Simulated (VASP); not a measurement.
Crystal: LaB6.

```
La B
1.0
     4.15497    0.00000    0.00000
     0.00000    4.15497    0.00000
     0.00000    0.00000    4.15497
La B
1 6
Direct
  0.00000 0.00000 0.00000
  0.19985 0.50000 0.50000
  0.80015 0.50000 0.50000
  0.50000 0.50000 0.19985
  0.50000 0.50000 0.80015
  0.50000 0.19985 0.50000
  0.50000 0.80015 0.50000
```

Base run:

* Program: VASP 6.6.1
* Functional: PBE
* Potentials or basis: VASP PAW PBE potentials, release 64 (La, B)
* Cutoff: 500 eV
* k mesh: 8 × 8 × 8
* Occupations: gaussian, width 0.05 eV
* Spin: no spin polarisation
* Hubbard terms: La f U = 4.0 eV

Its results: band gap on the k mesh zero (an odd number of electrons rules out a gap without spin polarisation); pressure 0.9 GPa; largest force 0.034 eV/Å.

Task: The run is repeated on the same cell with these changes: k mesh from 8 × 8 × 8 to 10 × 10 × 10; hubbard terms from La f U = 4.0 eV to none. What comes out?

Result: Band gap on the k mesh zero (an odd number of electrons rules out a gap without spin polarisation); pressure -0.1 GPa; largest force 0.024 eV/Å.

Several settings changed at once.

Caveats: spin-orbit coupling is left out, which moves the levels of the heavy elements; an odd number of electrons without spin polarisation forces a metal; a magnetic or distorted state may lie lower; U without spin polarisation on a metal has little footing (at least some runs); the U is typed as a test and isn't derived for this compound (at least some runs).

Wall time of the runs with 7 atoms in the input: PBE+U single point, 84 s; PBE single point, 92 s. They ran on one MPI rank of Intel Xeon 8481C. Launch command: `mpirun -np 1 vasp_std > vasp.out`. The times give a sense of scale, and aren't a controlled comparison. The hosts were shared with other jobs.
